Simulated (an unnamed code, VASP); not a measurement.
## Two plane-wave programs on Ti5AlN6

```
Ti Al N
1.0
     2.98051    0.00000    0.00000
     0.00000    2.98051    0.00000
     0.00000    0.00000   12.73424
Ti Al N
5 1 6
Direct
  0.50000 0.50000 0.17020
  0.00000 0.00000 0.33169
  0.50000 0.50000 0.50000
  0.00000 0.00000 0.66831
  0.50000 0.50000 0.82980
  0.00000 0.00000 0.00000
  0.00000 0.00000 0.15986
  0.50000 0.50000 0.33418
  0.00000 0.00000 0.50000
  0.50000 0.50000 0.66582
  0.00000 0.00000 0.84014
  0.50000 0.50000 0.00000
```

Alike in both runs: functional PBE; k mesh 12 × 12 × 4; occupations gaussian, width 0.1 eV; no spin polarisation.

The unnamed code relaxed the structure, and its values are those at the end. VASP's run is a single point on that final structure, the one shown.

```csv
,VASP,unnamed code
version,VASP 6.6.1,unnamed code
potentials or method,"VASP PAW PBE potentials, release 64 (Ti_sv, Al, N)","scalar-relativistic, plane waves, PAW"
plane-wave cutoff (eV),600,420
valence electrons in the cell,93,93
```

|  | VASP | unnamed code | unnamed code less VASP |
| --- | --- | --- | --- |
| gap on the k mesh at the Fermi level (eV) | none | none | - |
| pressure (GPa) | 0.2 | 0.0 | -0.21 |

A gap of «none» marks a metal or a gap that the smearing closes.

How long it took:

|  | unnamed code | VASP |
| --- | --- | --- |
| wall time | 23 s | not given |
| run on | 4 threads | 1 core |
| processor | Intel Xeon Platinum 8259CL (Skylake/Cascade Lake) | Intel Xeon 6975P-C (Granite Rapids) |
| launch command | `dft run input.yaml --threads 4 --pin off --max-ram 8192MiB --backend cpu --events-out ev --progress --plain --runs-dir out` | `mpirun -np 1 vasp_std > vasp.out` |

Each time is that of a single run on a shared host, so it is rough. The unnamed code's time covers its whole relaxation, of 2 steps. The unnamed code was a development build.
